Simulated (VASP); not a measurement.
## SnTe: single point with LDA

The system is SnTe.

```
Sn Te
1.0
     5.10693    0.00000    0.00000
     2.55347    4.42273    0.00000
     2.55347    1.47424    4.16979
Sn Te
1 1
Direct
  0.00000 0.00000 0.00000
  0.75000 0.75000 0.75000
```

```json
{"Program": "VASP 6.6.1", "Task": "single point", "Functional": "LDA", "Potentials or basis": "VASP PAW LDA potentials, release 64 (Sn_d, Te)", "Cutoff": "500 eV", "k mesh": "4 × 4 × 4", "Occupations": "gaussian, width 0.01 eV", "Spin": "no spin polarisation"}
```

| Item | Value |
| --- | --- |
| Pressure | -2.4 GPa |
| Band gap on the k mesh | 0.01 eV, indirect (least direct gap 0.73 eV) |

Levels at points of the mesh, in eV from the valence-band top:
```csv
k point,band 7,band 8,band 9,band 10,band 11,band 12,band 13,band 14
"(0.00, 0.00, 0.00)",-5.30,-1.92,-1.92,-1.92,0.97,0.97,0.97,3.88
"(0.50, 0.00, 0.00)",-7.06,-2.46,-2.46,-2.10,1.76,1.76,3.30,5.46
"(0.50, 0.50, 0.00)",-7.42,-3.12,-3.12,-0.72,0.01,3.81,3.81,5.27
```

Wall time 8.1 s on 1 thread of Intel(R) Xeon(R) 6975P-C (Granite Rapids), on a shared host, peak memory 0.19 GiB.

Caveat: spin-orbit coupling is left out, which moves the levels of the heavy elements. A k mesh can miss the band edges.
